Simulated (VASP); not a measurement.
# Li2SiS3 (P6/mmm) in VASP: single point with PBE

Aim: the single point of Li2SiS3 with PBE.

Program: VASP 6.6.1. These are calculated values, not measurements. Logs are shortened: lines on timing, memory, paths and dates and some standing lists are left out, and cuts for length are marked.

### Step 1. The cell of the first run

It takes space group P6/mmm (No. 191, hexagonal). Conventional cell: a = 6.085 Å, b = 6.085 Å, c = 3.362 Å, α = 90.00°, β = 90.00°, γ = 120.00°. Within 3.2 Å of Li (site symmetry -6m2) lie 6 S at 2.43 Å. Si (site symmetry 6/mmm) has 2 Si at 3.36 Å and 12 S at 3.48 Å and 6 Li at 3.51 Å within 4.4 Å. Within 3.2 Å of S (site symmetry mmm) lie 4 Li at 2.43 Å and 4 S at 3.04 Å.

The cell was generated, and may not be a known phase.

### Step 2. Single point, PBE

File INCAR:

```
SYSTEM = Li2SiS3
PREC = Accurate ; ENCUT = 750
EDIFF = 1E-6 ; ISMEAR = 0
SIGMA = 0.1 ; LREAL = .False.
LASPH = .True. ; NELM = 120
ALGO = Normal ; ISIF = 2
LWAVE = .False. ; LCHARG = .False.
GGA = PE ; NBANDS = 23
GGA_COMPAT = .False.
```

File KPOINTS:

```
Automatic mesh
0
Gamma
  3 3 6
  0 0 0
```

File POSCAR:

```
Li2SiS3
1.0
    6.0850482400      0.0000000000      0.0000000000
   -3.0425241200      5.2698063600      0.0000000000
    0.0000000000      0.0000000000      3.3617090300
Li Si S
2 1 3
Direct
    0.3333333300      0.6666666700      0.0000000000
    0.6666666700      0.3333333300      0.0000000000
    0.0000000000      0.0000000000      0.0000000000
    0.5000000000      0.0000000000      0.5000000000
    0.5000000000      0.5000000000      0.5000000000
    0.0000000000      0.5000000000      0.5000000000
```

Potentials or basis: VASP PAW PBE potentials, release 64 (Li_sv, Si, S).

On the command line:

```
$ cat potpaw_PBE.64/Li_sv/POTCAR potpaw_PBE.64/Si/POTCAR potpaw_PBE.64/S/POTCAR > POTCAR
$ mpirun -np 1 vasp_std > vasp.out
```

OUTCAR:

```text
SYSTEM = Li2SiS3
   PREC = Accurate
   ENCUT = 750
   EDIFF = 1E-6
   ISMEAR = 0
   LREAL = .False.
   LASPH = .True.
   NELM = 120
   ISIF = 2
   GGA = PE

 ion  position               nearest neighbor table
   1  0.333  0.667  0.000-   6 2.43   6 2.43   4 2.43   4 2.43   5 2.43   5 2.43
   2  0.667  0.333  0.000-   6 2.43   6 2.43   4 2.43   4 2.43   5 2.43   5 2.43
   3  0.000  0.000  0.000-
   4  0.500  0.000  0.500-   1 2.43   2 2.43   1 2.43   2 2.43
   5  0.500  0.500  0.500-   1 2.43   2 2.43   1 2.43   2 2.43
   6  0.000  0.500  0.500-   1 2.43   2 2.43   1 2.43   2 2.43

  LATTYP: Found a hexagonal cell.
 ALAT       =     6.0850482400
 C/A-ratio  =     0.5524539654

  Lattice vectors:

 A1 = (   6.0850482400,   0.0000000000,   0.0000000000)
 A2 = (  -3.0425241200,   5.2698063600,   0.0000000000)
 A3 = (   0.0000000000,   0.0000000000,   3.3617090300)

Analysis of symmetry for initial positions (statically):
=====================================================================
 Subroutine PRICEL returns:
 Original cell was already a primitive cell.

 Routine SETGRP: Setting up the symmetry group for a
 hexagonal supercell.

 Subroutine GETGRP returns: Found 24 space group operations
 (whereof 24 operations were pure point group operations)
 out of a pool of 24 trial point group operations.

The static configuration has the point symmetry D_6h.

Analysis of symmetry for dynamics (positions and initial velocities):
=====================================================================
 Subroutine PRICEL returns:
 Original cell was already a primitive cell.

 Routine SETGRP: Setting up the symmetry group for a
 hexagonal supercell.

 Subroutine GETGRP returns: Found 24 space group operations
 (whereof 24 operations were pure point group operations)
 out of a pool of 24 trial point group operations.

The dynamic configuration has the point symmetry D_6h.

 Subroutine INISYM returns: Found 24 space group operations
 (whereof 24 operations are pure point group operations),
 and found     1 'primitive' translations

----------------------------------------------------------------------------------------

                                     Primitive cell

  volume of cell :     107.8000

  direct lattice vectors                    reciprocal lattice vectors
     6.085048240  0.000000000  0.000000000     0.164337235  0.094880147  0.000000000
    -3.042524120  5.269806360  0.000000000     0.000000000  0.189760293  0.000000000
     0.000000000  0.000000000  3.361709030     0.000000000  0.000000000  0.297467744

  length of vectors
     6.085048240  6.085048241  3.361709030     0.189760293  0.189760293  0.297467744

  position of ions in fractional coordinates (direct lattice)
     0.333333330  0.666666670  0.000000000
     0.666666670  0.333333330  0.000000000
     0.000000000  0.000000000  0.000000000
     0.500000000  0.000000000  0.500000000
     0.500000000  0.500000000  0.500000000
     0.000000000  0.500000000  0.500000000

  ion indices of the primitive-cell ions
   primitive index   ion index
                 1           1
                 2           2
                 3           3
                 4           4
                 5           5
                 6           6

----------------------------------------------------------------------------------------

 KPOINTS: Automatic mesh

Automatic generation of k-mesh.
 Grid dimensions read from file:
 generate k-points for:    3    3    6

 Generating k-lattice:

  Cartesian coordinates                     Fractional coordinates (reciprocal lattice)
     0.054779078  0.031626716  0.000000000     0.333333333  0.000000000  0.000000000
     0.000000000  0.063253431  0.000000000     0.000000000  0.333333333  0.000000000
     0.000000000  0.000000000  0.049577957     0.000000000  0.000000000  0.166666667

  Length of vectors
     0.063253431  0.063253431  0.049577957

  Shift w.r.t. Gamma in fractional coordinates (k-lattice)
     0.000000000  0.000000000  0.000000000

 Subroutine IBZKPT returns following result:
 ===========================================

 Found     12 irreducible k-points:

 Following reciprocal coordinates:
            Coordinates               Weight
  0.000000  0.000000  0.000000      1.000000
  0.333333  0.000000  0.000000      6.000000
  0.333333  0.333333  0.000000      2.000000
  0.000000  0.000000  0.166667      2.000000
  0.333333  0.000000  0.166667     12.000000
  0.333333  0.333333  0.166667      4.000000
  0.000000  0.000000  0.333333      2.000000
  0.333333  0.000000  0.333333     12.000000
  0.333333  0.333333  0.333333      4.000000
  0.000000  0.000000  0.500000      1.000000
  0.333333  0.000000  0.500000      6.000000
  0.333333  0.333333  0.500000      2.000000
   k-points           NKPTS =     12   k-points in BZ     NKDIM =     12   number of bands    NBANDS=     23
   number of dos      NEDOS =    301   number of ions     NIONS =      6
   total plane-waves  NPLWV =  87480
   dimension x,y,z NGX =    54 NGY =   54 NGZ =   30
   dimension x,y,z NGXF=   108 NGYF=  108 NGZF=   60
   ions per type =               2   1   3
   NGX,Y,Z   is equivalent  to a cutoff of  14.75, 14.75, 14.84 a.u.
   NGXF,Y,Z  is equivalent  to a cutoff of  29.51, 29.51, 29.67 a.u.
 SYSTEM =  Li2SiS3
   PREC   = accura    normal or accurate (medium, high low for compatibility)
   ISTART =      0    job   : 0-new  1-cont  2-samecut
   ICHARG =      2    charge: 1-file 2-atom 10-const
   ISPIN  =      1    spin polarized calculation?
   LNONCOLLINEAR =      F non collinear calculations
   LSORBIT =      F    spin-orbit coupling
   LASPH  =      T    aspherical Exc in radial PAW
   ENCUT  =  750.0 eV  55.12 Ry    7.42 a.u.  13.59 13.59  7.51*2*pi/ulx,y,z
   NELM   =    120;   NELMIN=  2; NELMDL= -5     # of ELM steps
   EDIFF  = 0.1E-05   stopping-criterion for ELM
   LREAL  =      F    real-space projection
   EDIFFG = 0.1E-04   stopping-criterion for IOM
   NSW    =      0    number of steps for IOM
   IBRION =     -1    ionic relax: 0-MD 1-quasi-New 2-CG
   NFREE  =      0    steps in history (QN), initial steepest desc. (CG)
   ISIF   =      2    stress and relaxation
   ISYM   =      2    0-nonsym 1-usesym 2-fastsym
   POTIM  = 0.5000    time-step for ionic-motion
   TEBEG  =    0.0;   TEEND  =   0.0 temperature during run
   PSTRESS=    0.0 pullay stress
   NELECT =      28.0000    total number of electrons
   NUPDOWN=      -1.0000    fix difference up-down
   EMIN   =  10.00;   EMAX   =-10.00  energy-range for DOS
   EFERMI =   0.00;   METHOD = LEGACY
   ISMEAR =     0;   SIGMA  =   0.10  broadening in eV -4-tet -1-fermi 0-gaus
   EFERMI_NEDOS =   21; number of points for ismear=-14 and -15
   IALGO  =     38    algorithm
   IMIX   =      4    mixing-type and parameters
     AMIX     =   0.40;   BMIX     =  1.00
     AMIX_MAG =   1.60;   BMIX_MAG =  1.00
  volume/ion in A,a.u.               =      17.97       121.25
  Fermi-wavevector in a.u.,A,eV,Ry     =   1.044531  1.973877 14.844562  1.091045
  Thomas-Fermi vector in A             =   2.179287
   LORBIT       =      0    0 simple, 1 ext, 2 COOP (PROOUT), +10 PAW based schemes
   GGA     = PE    functional components
   LHFCALC =     F    Hartree Fock is set to
   AEXX    =    0.0000 exact exchange contribution
   IVDW    =     0    specifies the selected vdW correction
   LEPSILON=     F    determine dielectric tensor
   LRPA    =     F    only Hartree local field effects (RPA)
 non-spin polarized calculation
 Gauss-broadening in eV      SIGMA  =   0.10
  energy-cutoff  :      750.00
  volume of cell :      107.80
 maximum number of plane-waves:      5049
 NGX is ok and might be reduce to    54
   NGX = 27   NGY = 27   NGZ = 15

 number of electron      28.0000000 magnetization

 Free energy of the ion-electron system (eV)
  ---------------------------------------------------
  ext. energy  EPLUGINS =         0.00000000
  ---------------------------------------------------
  free energy    TOTEN  =       -21.03665959 eV

  energy without entropy =      -21.01597121  energy(sigma->0) =      -21.02631540

 E-fermi :   3.8277     XC(G=0):  -9.3600

 val. band max:        3.8159116879   @ k =   0.3333   0.0000   0.3333
 cond. band min:       3.8413505733   @ k =   0.0000   0.0000   0.5000
 fundamental gap:      0.0254388854
 Fermi energy:         3.8276747164

 k-point     1 :       0.0000    0.0000    0.0000
  band No.  band energies     occupation
      1     -40.9219      2.00000
      2     -40.9191      2.00000
      3      -9.5236      2.00000
      4      -7.7689      2.00000
      5      -7.7689      2.00000
      6      -3.3836      2.00000
[... 15 lines left out ...]
     22      11.0763      0.00000
     23      11.1108      0.00000

 k-point     2 :       0.3333    0.0000    0.0000
  band No.  band energies     occupation
      1     -40.9213      2.00000
      2     -40.9197      2.00000
      3      -9.2115      2.00000
      4      -8.2630      2.00000
      5      -7.8068      2.00000
      6      -3.7987      2.00000
[... 15 lines left out ...]
     22      11.4488      0.00000
     23      12.0418      0.00000

 k-point     3 :       0.3333    0.3333    0.0000
  band No.  band energies     occupation
      1     -40.9205      2.00000
      2     -40.9205      2.00000
      3      -8.7508      2.00000
      4      -8.7508      2.00000
      5      -7.8998      2.00000
      6      -3.8773      2.00000
[... 15 lines left out ...]
     22      12.4664      0.00000
     23      12.4664      0.00000
[... 183 lines left out ...]
 k-point    11 :       0.3333    0.0000    0.5000
  band No.  band energies     occupation
      1     -40.9181      2.00000
      2     -40.9167      2.00000
      3      -8.6117      2.00000
      4      -7.6012      2.00000
      5      -7.0925      2.00000
      6      -2.5852      2.00000
[... 15 lines left out ...]
     22      10.2099      0.00000
     23      12.2070      0.00000

 k-point    12 :       0.3333    0.3333    0.5000
  band No.  band energies     occupation
      1     -40.9174      2.00000
      2     -40.9174      2.00000
      3      -8.1483      2.00000
      4      -8.1483      2.00000
      5      -7.1298      2.00000
      6      -2.4483      2.00000
[... 15 lines left out ...]
     22      10.3750      0.00000
     23      10.5718      0.00000

------------------------ aborting loop because EDIFF is reached ----------------------------------------

  FORCE on cell =-STRESS in cart. coord.  units (eV):
  Direction    XX          YY          ZZ          XY          YZ          ZX
  --------------------------------------------------------------------------------------
  -------------------------------------------------------------------------------------
  Total       -3.4462809     -3.4462809      1.5645040      0.0000000     -0.0000000      0.0000000
  in kB      -51.2203395    -51.2203395     23.2524365      0.0000000     -0.0000000      0.0000000
  external PRESSURE =     -26.3960808 kB  Pullay stress =       0.0000000 kB

 VOLUME and BASIS-vectors are now :
 -----------------------------------------------------------------------------
  energy-cutoff  :      750.00
  volume of cell :      107.80
      direct lattice vectors                 reciprocal lattice vectors
     6.085048240  0.000000000  0.000000000     0.164337235  0.094880147  0.000000000
    -3.042524120  5.269806360  0.000000000     0.000000000  0.189760293  0.000000000
     0.000000000  0.000000000  3.361709030     0.000000000  0.000000000  0.297467744

 POSITION                                       TOTAL-FORCE (eV/Angst)
 -----------------------------------------------------------------------------------
     -0.00000      3.51320      0.00000        -0.000000      0.000000     -0.000000
      3.04252      1.75660      0.00000         0.000000     -0.000000      0.000000
      0.00000      0.00000      0.00000         0.000000     -0.000000      0.000000
      3.04252      0.00000      1.68085         0.000000     -0.000000      0.000000
      1.52126      2.63490      1.68085         0.000000     -0.000000      0.000000
     -1.52126      2.63490      1.68085         0.000000     -0.000000      0.000000
 -----------------------------------------------------------------------------------
    total drift:                                0.000000      0.000000      0.000000

  FREE ENERGIE OF THE ION-ELECTRON SYSTEM (eV)
  ---------------------------------------------------
  free  energy   TOTEN  =       -21.0366595880 eV

  energy  without entropy=      -21.0159712053  energy(sigma->0) =      -21.02631540
```

Run time: 35 s. Hardware: 1 thread of Intel Xeon 8481C, shared host; peak memory 0.29 GiB.

What came out:

| Item | Value |
| --- | --- |
| Free energy | -21.0367 eV |
| Pressure | -2.6 GPa |
| Band gap on the k mesh | zero (bands 14 and 15 overlap by 1.08 eV) |

Stress tensor (GPa, compression positive):
```
-5.12  0.00  0.00
 0.00 -5.12  0.00
 0.00  0.00  2.33
```

Caveat: the k points lie up to 0.40 Å⁻¹ apart, too coarse for converged energies and pressures of a metal.

The gap in the log of VASP goes by the Fermi energy; the results here count the filled bands.